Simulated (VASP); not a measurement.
A run of VASP 6.6.1:

The input INCAR:

```
PREC = Accurate
ENCUT = 600
EDIFF = 1E-7
ISMEAR = 0
SIGMA = 0.1
LREAL = False
LASPH = True
NELM = 60
ALGO = Normal
ISIF = 3
LWAVE = False
LCHARG = False
GGA = PE
IBRION = 2
NSW = 90
EDIFFG = -0.04
```

Contents of KPOINTS:

```
Automatic mesh
0
Gamma
  4 4 6
```

Contents of POSCAR:

```
Ge2N
1.0
    2.8990712200     -2.5607574300      0.0000000000
    2.8990712200      2.5607574300      0.0000000000
    0.0000000000      0.0000000000      3.6254001700
Ge N
4 2
Direct
    0.6905052300      0.6905052300      0.0000000000
    0.3094947700      0.3094947700      0.5000000000
    0.3094947700      0.3094947700      0.0000000000
    0.6905052300      0.6905052300      0.5000000000
    0.9592913100      0.0407086900      0.2500000000
    0.0407086900      0.9592913100      0.7500000000
```

Potentials or basis: VASP PAW PBE potentials, release 64 (Ge_d, N).

Launch:

```sh
$ cat potpaw_PBE.64/Ge_d/POTCAR potpaw_PBE.64/N/POTCAR > POTCAR
$ mpirun -np 1 vasp_std > vasp.out
```

Hardware: 1 thread of Oxide Virtual Turin-like Processor (shared host).

Question: Estimate the wall time of this run.

Answer: It took 28 min on 1 thread of Oxide Virtual Turin-like Processor (shared host), peak memory 0.18 GiB. Counts: scf iterations 379, k points 28, ion steps 34.
